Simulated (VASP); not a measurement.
Set up this calculation in VASP 6.6.1, as the native input.

```yaml
Task: single point
Functional: PBEsol
Potentials_or_basis: VASP PAW PBE potentials, release 64 (Co)
Cutoff: 520 eV
k_mesh: 20 × 20 × 20
Occupations: gaussian, width 0.1 eV
Spin: no spin polarisation
Dipole_correction: no
Further_INCAR_settings: ALGO = Normal; EDIFF = 1e-06; NBANDS = 16
```

The structure of Co lies in POSCAR:

```
Co
1.0
    0.0000000000      2.4212905542      2.4212905542
    2.4212905542      0.0000000000      2.4212905542
    2.4212905542      2.4212905542      0.0000000000
Co
2
Direct
    0.0000000000      0.0000000000      0.0000000000
    0.2500000000      0.2500000000      0.2500000000
```

These files were run (other wordings do the same):

INCAR

```
  PREC = Accurate
  ENCUT = 520
  EDIFF = 1E-6
  ISMEAR = 0
  SIGMA = 0.1
  LREAL = F
  LASPH = T
  NELM = 80
  ALGO = Normal
  ISIF = 2
  LWAVE = F
  LCHARG = F
  GGA = PS
  NBANDS = 16
```

KPOINTS

```
regular mesh
0
Gamma
  20 20 20
```

Potentials or basis: VASP PAW PBE potentials, release 64 (Co).

Run with:

```sh
$ cat potpaw_PBE.64/Co/POTCAR > POTCAR
$ mpirun -np 1 vasp_std > vasp.out
```

Results of the run:

* Pressure: -1.4 GPa
* Band gap on the k mesh: zero (band 9 reaches 7.19 eV, above the bottom of band 10 at 6.31 eV)

Caveat: the PAW data sets were made with another functional, which shifts forces and pressure a little; the run has no spin polarisation.

Run time: 57 s on 1 thread of Intel(R) Xeon(R) 6975P-C (Granite Rapids) (shared host), peak memory 0.23 GiB.
